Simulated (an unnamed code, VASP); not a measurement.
# Ag in VASP and in the unnamed code

```xyz
1
Lattice="0.0000 2.0010 2.0010 2.0010 0.0000 2.0010 2.0010 2.0010 0.0000" Properties=species:S:1:pos:R:3 pbc="T T T"
Ag    0.0000    0.0000    0.0000
```

Change from the starting cell: volume scaled by 0.94.

Alike in both runs: task single point; functional PBE; k mesh 11 × 11 × 11; occupations fermi-dirac, width 0.05 eV; no spin polarisation.

|  | VASP | unnamed code |
| --- | --- | --- |
| version | VASP 6.6.1 | unnamed code |
| potentials or method | VASP PAW PBE potentials, release 64 (Ag), cutoff 520 eV | all-electron LAPW, scalar-relativistic |

The unnamed code gave:

| Quantity | Value |
| --- | --- |
| gap on the k mesh at the Fermi level (eV) | none |
| pressure (GPa) | 13.0 |

**Question.** Estimate VASP's values.

**Answer.** gap on the k mesh at the Fermi level (eV): none; pressure (GPa): 12.8.

A gap of «none» marks a metal or a gap that the smearing closes. The unnamed code ran all-electron here, and VASP with PAW potentials.

How long it took:

- unnamed code: 5.2 s of wall time on 1 thread of an Intel Xeon 6975P-C (Granite Rapids), started by `dft run input.yaml --threads 1 --pin off --max-ram 2560MiB --backend cpu --events-out ev --progress --plain --runs-dir out`.

Each run was timed once on a shared host, so it is rough. A run may also have computed things that aren't shown. The unnamed code was a development build. These times show the scale of the cost.
